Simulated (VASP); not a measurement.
# Ga27P27H (a cell with a defect) in VASP: notebook

Ga27P27H (a cell with a defect) is run at these levels: PBE; tasks: single point.

Program: VASP 6.6.1. These are calculated values, not measurements. Logs are shortened: lines on timing, memory, paths and dates and some standing lists are left out, and cuts for length are marked.

**1. The cell of the first run**

The cell holds a defect, 55 atoms: a = 11.565 Å, b = 11.565 Å, c = 11.565 Å, α = 60.00°, β = 60.00°, γ = 60.00°.

**2. Single point, PBE**

INCAR

```
ALGO = Normal ; EDIFF = 1E-6
ENCUT = 400 ; GGA = PE
GGA_COMPAT = False ; ISIF = 2
ISMEAR = -1 ; LASPH = True
LCHARG = False ; LREAL = Auto
LWAVE = False ; NBANDS = 276
NELECT = 488.0 ; NELM = 120
PREC = Accurate ; SIGMA = 0.01
```

KPOINTS

```
Automatic mesh
0
Gamma
  1 1 1
  0.25 0.25 0.25
```

POSCAR

```
Ga27P27H
1.0
    0.0000000000      8.1774375000      8.1774375000
    8.1774375000      0.0000000000      8.1774375000
    8.1774375000      8.1774375000      0.0000000000
Ga P H
27 27 1
Direct
   -0.0010415032     -0.0019534145     -0.0009398658
    0.0018731664     -0.0020814431      0.3305720965
   -0.0024470041     -0.0002631803      0.6665129068
   -0.0009209914      0.3322623088     -0.0011035504
   -0.0003785526      0.3329975591      0.3319614173
   -0.0010311688      0.3322422393      0.6646936089
   -0.0004929752      0.6653265111     -0.0002091398
   -0.0007621442      0.6662256267      0.3329682602
    0.0018583949      0.6639866936      0.6645176806
    0.3308246011     -0.0022250324      0.0020786965
    0.3349563231     -0.0021710834      0.3354052326
    0.3429975903     -0.0026345224      0.6641500515
    0.3321358567      0.3328232622     -0.0002599168
    0.3329678812      0.3324625926      0.3330108463
    0.3307906716      0.3351862430      0.6644897316
    0.3329743657      0.6662600900     -0.0007735056
    0.3329630923      0.6662542384      0.3330704437
    0.3350712818      0.6685052774      0.6646278798
    0.6663182935     -0.0003926179     -0.0014060393
    0.6641797309     -0.0025124382      0.3431178883
    0.6840399543      0.0172223584      0.6839757451
    0.6647910991      0.3322563349     -0.0009237187
    0.6645655634      0.3352370463      0.3306486674
    0.6664614109      0.3311276799      0.6664811804
    0.6645778996      0.6640171580      0.0020031709
    0.6645036192      0.6683665248      0.3353224585
    0.6641369021      0.6763094184      0.6641158442
    0.2496429387      0.2490466398      0.2496831798
    0.2492158142      0.2487367163      0.5831810832
    0.2494711787      0.2490233006      0.9157704819
    0.2496871636      0.5829296341      0.2497311636
    0.2503863841      0.5837215260      0.5831363334
    0.2495745953      0.5828703684      0.9159404508
    0.2503548918      0.9163045127      0.2505949524
    0.2512640311      0.9179903862      0.5848934346
    0.2492680746      0.9164349142      0.9155184545
    0.5831001792      0.2487815122      0.2492494289
    0.5778404534      0.2604324118      0.5776657615
    0.5813733348      0.2494439148      0.9164540391
    0.5829836359      0.5837494341      0.2505291695
    0.5845208854      0.5849013108      0.5847897240
    0.5831156465      0.5825716660      0.9154659052
    0.5843682946      0.9177552007      0.2523361705
    0.5920032339      0.9252592527      0.5920519228
    0.5779196986      0.9111424041      0.9273471873
    0.9157496944      0.2491040967      0.2493069399
    0.9163429012      0.2496736593      0.5810976695
    0.9155635082      0.2488441351      0.9155415462
    0.9156827425      0.5829613509      0.2497265390
    0.9154570406      0.5824575574      0.5831738913
    0.9157655113      0.5826659681      0.9157789670
    0.9154743153      0.9163880250      0.2492209799
    0.9272294192      0.9109697863      0.5775531748
    0.9161657670      0.9145138690      0.9165097874
    0.7452236173      0.0789000464      0.7449826311
```

Potentials or basis: VASP PAW PBE potentials, release 64 (Ga_d, P, H).

Launch:

```
cat potpaw_PBE.64/Ga_d/POTCAR potpaw_PBE.64/P/POTCAR potpaw_PBE.64/H/POTCAR > POTCAR
mpirun -np 1 vasp_std > vasp.out
```

OUTCAR:

```text
EDIFF = 1E-6
   ENCUT = 400
   GGA = PE
   ISIF = 2
   ISMEAR = -1
   LASPH = True
   LREAL = Auto
   NELECT = 488.0
   NELM = 120
   PREC = Accurate

 ion  position               nearest neighbor table
   1  0.999  0.998  0.999-  54 2.35  52 2.36  36 2.36  48 2.37
   2  0.002  0.998  0.331-  53 2.33  34 2.35  52 2.35  46 2.37
   3  0.998  1.000  0.667-  53 2.35  47 2.36  54 2.36  35 2.40
   4  0.999  0.332  0.999-  48 2.36  30 2.36  51 2.36  46 2.36
   5  1.000  0.333  0.332-  47 2.35  49 2.36  28 2.36  46 2.36
   6  0.999  0.332  0.665-  47 2.35  50 2.36  29 2.36  48 2.37
[... 12 lines left out ...]
  19  0.666  1.000  0.999-  45 2.35  39 2.36  54 2.36  43 2.40
  20  0.664  0.997  0.343-  44 2.36  43 2.36  37 2.38  52 2.38
  21  0.684  0.017  0.684-  55 1.74  38 2.35  53 2.35  45 2.35  44 2.61
  22  0.665  0.332  0.999-  39 2.35  37 2.36  42 2.36  48 2.37
  23  0.665  0.335  0.331-  38 2.33  40 2.35  37 2.35  46 2.37
  24  0.666  0.331  0.666-  38 2.35  47 2.36  39 2.36  41 2.40
  25  0.665  0.664  0.002-  45 2.33  40 2.35  42 2.36  51 2.37
  26  0.665  0.668  0.335-  43 2.36  41 2.36  40 2.37  49 2.37
  27  0.664  0.676  0.664-  44 2.36  41 2.37  50 2.38  42 2.38
[... 25 lines left out ...]
  53  0.927  0.911  0.578-   2 2.33   9 2.33   3 2.35  21 2.35
  54  0.916  0.915  0.917-   1 2.35   7 2.35  19 2.36   3 2.36
  55  0.745  0.079  0.745-  21 1.74

  LATTYP: Found a face centered cubic cell.
 ALAT       =    16.3548750000

  Lattice vectors:

 A1 = (   0.0000000000,   8.1774375000,   8.1774375000)
 A2 = (   8.1774375000,   0.0000000000,   8.1774375000)
 A3 = (   8.1774375000,   8.1774375000,   0.0000000000)

Analysis of symmetry for initial positions (statically):
=====================================================================
 Subroutine PRICEL returns:
 Original cell was already a primitive cell.

 Routine SETGRP: Setting up the symmetry group for a
 face centered cubic supercell.

 Subroutine GETGRP returns: Found  1 space group operations
 (whereof  1 operations were pure point group operations)
 out of a pool of 48 trial point group operations.

The static configuration has the point symmetry C_1 .

Analysis of symmetry for dynamics (positions and initial velocities):
=====================================================================
 Subroutine PRICEL returns:
 Original cell was already a primitive cell.

 Routine SETGRP: Setting up the symmetry group for a
 face centered cubic supercell.

[... 191 lines left out ...]
   EDIFFG = 0.1E-04   stopping-criterion for IOM
   NSW    =      0    number of steps for IOM
   IBRION =     -1    ionic relax: 0-MD 1-quasi-New 2-CG
   NFREE  =      0    steps in history (QN), initial steepest desc. (CG)
   ISIF   =      2    stress and relaxation
   ISYM   =      2    0-nonsym 1-usesym 2-fastsym
   POTIM  = 0.5000    time-step for ionic-motion
   TEBEG  =    0.0;   TEEND  =   0.0 temperature during run
   PSTRESS=    0.0 pullay stress
   NELECT =     488.0000    total number of electrons
   NUPDOWN=      -1.0000    fix difference up-down
   EMIN   =  10.00;   EMAX   =-10.00  energy-range for DOS
   EFERMI =   0.00;   METHOD = LEGACY
   ISMEAR =    -1;   SIGMA  =   0.01  broadening in eV -4-tet -1-fermi 0-gaus
   EFERMI_NEDOS =   21; number of points for ismear=-14 and -15
   IALGO  =     38    algorithm
   IMIX   =      4    mixing-type and parameters
     AMIX     =   0.40;   BMIX     =  1.00
     AMIX_MAG =   1.60;   BMIX_MAG =  1.00
  volume/ion in A,a.u.               =      19.88       134.19
  Fermi-wavevector in a.u.,A,eV,Ry     =   1.250991  2.364030 21.292827  1.564979
  Thomas-Fermi vector in A             =   2.384959
   LORBIT       =      0    0 simple, 1 ext, 2 COOP (PROOUT), +10 PAW based schemes
   GGA     = PE    functional components
   LHFCALC =     F    Hartree Fock is set to
   AEXX    =    0.0000 exact exchange contribution
   IVDW    =     0    specifies the selected vdW correction
   LEPSILON=     F    determine dielectric tensor
   LRPA    =     F    only Hartree local field effects (RPA)
 non-spin polarized calculation
  energy-cutoff  :      400.00
  volume of cell :     1093.66
 maximum number of plane-waves:     19855
 NGX is ok and might be reduce to    80
   NGX = 37   NGY = 37   NGZ = 37

 number of electron     487.9999993 magnetization

 Free energy of the ion-electron system (eV)
  ---------------------------------------------------
  ext. energy  EPLUGINS =         0.00000000
  ---------------------------------------------------
  free energy    TOTEN  =      -236.52322784 eV

  energy without entropy =     -236.52322784  energy(sigma->0) =     -236.52322784

 E-fermi :   4.9697     XC(G=0):  -9.8442

 val. band max:        4.7061913774   @ k =   0.2500   0.0000   0.0000
 cond. band min:       6.3802817824   @ k =   0.0000   0.0000  -0.2500
 fundamental gap:      1.6740904050
 Fermi energy:         4.9696508650

 k-point     1 :       0.2500    0.2500    0.2500
  band No.  band energies     occupation
      1     -10.0569      2.00000
      2     -10.0432      2.00000
      3     -10.0420      2.00000
      4     -10.0344      2.00000
      5     -10.0340      2.00000
      6     -10.0329      2.00000
[... 1025 lines left out ...]
    255       6.9543      0.00000
    256       7.0019      0.00000
 [bands above 256 left out]

------------------------ aborting loop because EDIFF is reached ----------------------------------------

  FORCE on cell =-STRESS in cart. coord.  units (eV):
  Direction    XX          YY          ZZ          XY          YZ          ZX
  --------------------------------------------------------------------------------------
  -------------------------------------------------------------------------------------
  Total       31.6178683     31.6446690     31.6395002     -0.4623668     -0.4553405     -0.4590794
  in kB       46.3192450     46.3585073     46.3509352     -0.6773538     -0.6670604     -0.6725379
  external PRESSURE =      46.3428958 kB  Pullay stress =       0.0000000 kB

 VOLUME and BASIS-vectors are now :
 -----------------------------------------------------------------------------
  energy-cutoff  :      400.00
  volume of cell :     1093.66
      direct lattice vectors                 reciprocal lattice vectors
     0.000000000  8.177437500  8.177437500    -0.061143849  0.061143849  0.061143849
     8.177437500  0.000000000  8.177437500     0.061143849 -0.061143849  0.061143849
     8.177437500  8.177437500  0.000000000     0.061143849  0.061143849 -0.061143849

 POSITION                                       TOTAL-FORCE (eV/Angst)
 -----------------------------------------------------------------------------------
     16.33122     16.33867     16.33038         0.006403      0.050968      0.021361
     10.86365      2.71855      8.17573         0.023158     -0.016603     -0.001524
     13.62565     13.60779     16.33271         0.034801      0.003901      0.002783
     10.88547     16.33832     10.88696         0.020007      0.019660      0.019615
      5.43766     10.88894     10.89741         0.019184      0.024888      0.011704
      8.15238     13.60450     10.88590         0.015833      0.019340      0.053651
[... 47 lines left out ...]
     14.97308     14.98659     14.97027         0.004145     -0.002141      0.015215
      6.73725     12.18607      6.73922         0.058732      0.069370      0.063990
 -----------------------------------------------------------------------------------
    total drift:                               -0.001232     -0.005155     -0.000023

  FREE ENERGIE OF THE ION-ELECTRON SYSTEM (eV)
  ---------------------------------------------------
  free  energy   TOTEN  =      -236.5232278414 eV

  energy  without entropy=     -236.5232278414  energy(sigma->0) =     -236.52322784
```

It took 41 min on 1 thread of Intel Xeon Platinum 8259CL at 2.50GHz (Skylake/Cascade Lake), shared host; peak memory 1.3 GiB.

What came out:

* Free energy: -236.5232 eV
* Largest force: 0.273 eV/Å

Forces in eV/Å, atoms in the order of the input:
```
Ga   0.006  0.051  0.021
Ga   0.023 -0.017 -0.002
Ga   0.035  0.004  0.003
Ga   0.020  0.020  0.020
Ga   0.019  0.025  0.012
Ga   0.016  0.019  0.054
Ga   0.015  0.013  0.028
Ga   0.032  0.028  0.021
Ga   0.022  0.005 -0.018
Ga  -0.010 -0.025  0.024
Ga   0.032  0.011  0.021
Ga  -0.032  0.042  0.042
Ga   0.009  0.017  0.027
Ga   0.028  0.028  0.022
Ga   0.000  0.024 -0.018
Ga   0.026  0.023  0.028
Ga   0.017  0.014  0.010
Ga   0.030  0.028  0.006
Ga   0.003  0.002  0.017
Ga   0.044  0.043 -0.039
Ga   0.033  0.032  0.026
Ga   0.052  0.005  0.018
Ga  -0.014  0.021 -0.004
Ga   0.003  0.026 -0.002
Ga  -0.018 -0.012  0.022
Ga   0.013  0.029  0.019
Ga   0.043 -0.036  0.039
P   -0.023 -0.019 -0.028
P    0.009 -0.030 -0.004
P   -0.017 -0.018 -0.019
P   -0.027 -0.027 -0.024
P   -0.012 -0.010 -0.006
P   -0.026 -0.027 -0.016
P   -0.013 -0.007 -0.004
P    0.001 -0.006 -0.005
P    0.015  0.000 -0.029
P   -0.004 -0.027  0.013
P   -0.050  0.016 -0.057
P    0.004  0.001  0.011
P   -0.010 -0.009 -0.006
P   -0.015  0.010 -0.012
P   -0.001  0.020 -0.028
P   -0.024 -0.025  0.023
P   -0.153 -0.158 -0.162
P   -0.063 -0.059  0.008
P   -0.021 -0.018 -0.013
P    0.009  0.011 -0.008
P   -0.020 -0.017 -0.017
P   -0.019 -0.022 -0.023
P   -0.033  0.006 -0.002
P   -0.020 -0.017 -0.018
P   -0.028 -0.003  0.010
P    0.030 -0.053 -0.060
P    0.004 -0.002  0.015
H    0.059  0.069  0.064
```

Caveat: the cell carries a net charge on a neutralising background, which shifts energy and pressure; the cell is charged against a uniform background, so pressure and absolute levels hang on convention.

**3. Single point, PBE**

INCAR

```
  ALGO = Normal
  EDIFF = 1E-6
  ENCUT = 400
  GGA = PE
  GGA_COMPAT = False
  ISIF = 2
  ISMEAR = -1
  LASPH = True
  LCHARG = False
  LREAL = Auto
  LWAVE = False
  NBANDS = 276
  NELECT = 488.0
  NELM = 120
  PREC = Accurate
  SIGMA = 0.01
```

KPOINTS is that of step 2.

POSCAR

```
Ga27P27H
1.0
    0.0000000000      8.1774375000      8.1774375000
    8.1774375000      0.0000000000      8.1774375000
    8.1774375000      8.1774375000      0.0000000000
Ga P H
27 27 1
Direct
   -0.0021959654     -0.0022312703      0.0017775336
    0.0020492966     -0.0022041880      0.3350055715
    0.0100014303     -0.0026868331      0.6639968812
   -0.0009274057      0.3328955925     -0.0004040311
   -0.0000116708      0.3325058430      0.3329233577
   -0.0021968088      0.3350817777      0.6644736590
   -0.0000112808      0.6662311109     -0.0007908592
   -0.0000038418      0.6662493864      0.3329214792
    0.0020387766      0.6683243571      0.6644832211
    0.3334156341     -0.0003344528     -0.0020369070
    0.3310401577     -0.0027053584      0.3429890338
    0.3511527522      0.0173824350      0.6840627766
    0.3317766524      0.3323617066     -0.0009437202
    0.3315123690      0.3350720605      0.3307534117
    0.3333774604      0.3313526467      0.6663477003
    0.3315198319      0.6640454215      0.0017681016
    0.3315511575      0.6683157036      0.3349824796
    0.3310615817      0.6763000672      0.6639898053
    0.6661044735     -0.0019520952     -0.0009534758
    0.6688266653     -0.0022320762      0.3307391287
    0.6649642023     -0.0003214038      0.6663922709
    0.6660556256      0.3323063842     -0.0009782057
    0.6666499293      0.3328805254      0.3320206921
    0.6660955115      0.3323355852      0.6647581670
    0.6666624442      0.6652944449     -0.0003978043
    0.6662423302      0.6662406782      0.3329253755
    0.6688240103      0.6640443690      0.6644677655
    0.2501191763      0.2486585483      0.2492652987
    0.2448072443      0.2604741062      0.5777602373
    0.2483072386      0.2496377197      0.9163194788
    0.2500447598      0.5836138572      0.2503050142
    0.2515097427      0.5850518102      0.5844498979
    0.2501179933      0.5825731069      0.9153482856
    0.2515086235      0.9177798499      0.2517029305
    0.2589033057      0.9252206505      0.5919047306
    0.2447973003      0.9110631132      0.9271614562
    0.5827133633      0.2489773377      0.2494455637
    0.5833322362      0.2496379744      0.5812698750
    0.5826039853      0.2488949611      0.9156057421
    0.5828276803      0.5828662706      0.2495853322
    0.5824294469      0.5825359584      0.5830623110
    0.5827160976      0.5827369227      0.9156831050
    0.5824163867      0.9163718932      0.2492399822
    0.5942521659      0.9110270651      0.5777091008
    0.5833667740      0.9145447131      0.9163472956
    0.9166290706      0.2490761733      0.2495880716
    0.9163002076      0.2487055178      0.5830395142
    0.9164830598      0.2489777058      0.9156837915
    0.9166755069      0.5829485125      0.2496591070
    0.9173605611      0.5836195134      0.5829662568
    0.9166370628      0.5828895399      0.9157729928
    0.9173576065      0.9162869079      0.2503057814
    0.9187191629      0.9177864803      0.5844688154
    0.9163137924      0.9163472352      0.9153831739
    0.4125408258      0.0783351772      0.7450689392
```

Potentials or basis: VASP PAW PBE potentials, release 64 (Ga_d, P, H).

Launch:

```
cat potpaw_PBE.64/Ga_d/POTCAR potpaw_PBE.64/P/POTCAR potpaw_PBE.64/H/POTCAR > POTCAR
mpirun -np 1 vasp_std > vasp.out
```

Run time: 46 min. Hardware: 1 thread of Intel Xeon Platinum 8259CL at 2.50GHz (Skylake/Cascade Lake), shared host; peak memory 1.3 GiB.

The run converged. Its results:

```
Free energy   : -236.5240 eV
Largest force : 0.260 eV/Å
```

Forces in eV/Å, atoms in the order of the input:
```
Ga   0.001 -0.019  0.023
Ga   0.032  0.013  0.030
Ga  -0.035  0.043  0.045
Ga   0.010  0.026  0.026
Ga   0.020  0.025  0.019
Ga   0.000  0.020 -0.017
Ga   0.019  0.020  0.024
Ga   0.015  0.016  0.013
Ga   0.030  0.030  0.013
Ga   0.011  0.010  0.033
Ga   0.043  0.044 -0.036
Ga   0.013  0.015  0.013
Ga   0.042  0.011  0.010
Ga  -0.017  0.021  0.002
Ga   0.009  0.033  0.009
Ga  -0.017  0.000  0.022
Ga   0.014  0.031  0.030
Ga   0.043 -0.037  0.044
Ga   0.012  0.040  0.010
Ga   0.021 -0.019  0.002
Ga   0.032  0.008  0.008
Ga   0.018  0.016  0.018
Ga   0.028  0.027  0.009
Ga   0.010  0.009  0.042
Ga   0.027  0.008  0.025
Ga   0.027  0.020  0.018
Ga   0.020  0.001 -0.019
P   -0.006 -0.031  0.011
P   -0.058  0.012 -0.059
P   -0.003  0.008  0.007
P   -0.006 -0.010 -0.010
P   -0.017  0.014 -0.017
P   -0.005  0.012 -0.030
P   -0.018 -0.017  0.015
P   -0.152 -0.149 -0.149
P   -0.059 -0.058  0.012
P   -0.021 -0.020 -0.011
P    0.007  0.010  0.000
P   -0.022 -0.018 -0.019
P   -0.014 -0.026 -0.025
P   -0.027  0.010 -0.004
P   -0.021 -0.011 -0.019
P   -0.027 -0.005  0.010
P    0.013 -0.058 -0.059
P    0.007  0.000  0.008
P   -0.027 -0.014 -0.025
P    0.011 -0.025 -0.008
P   -0.012 -0.020 -0.020
P   -0.029 -0.027 -0.025
P   -0.008 -0.007 -0.006
P   -0.027 -0.025 -0.014
P   -0.008 -0.005 -0.007
P    0.015 -0.017 -0.017
P    0.012 -0.008 -0.027
H    0.079  0.073  0.073
```

Levels at points of the mesh, in eV from the Fermi level:
```
           k point  band 241  band 242  band 243  band 244  band 245  band 246  band 247  band 248
(0.25, 0.25, 0.25)     -0.93     -0.52     -0.38     -0.38      1.43      1.59      1.59      1.66
```

Caveat: the cell carries a net charge on a neutralising background, which shifts energy and pressure; the cell is charged against a uniform background, so pressure and absolute levels hang on convention.
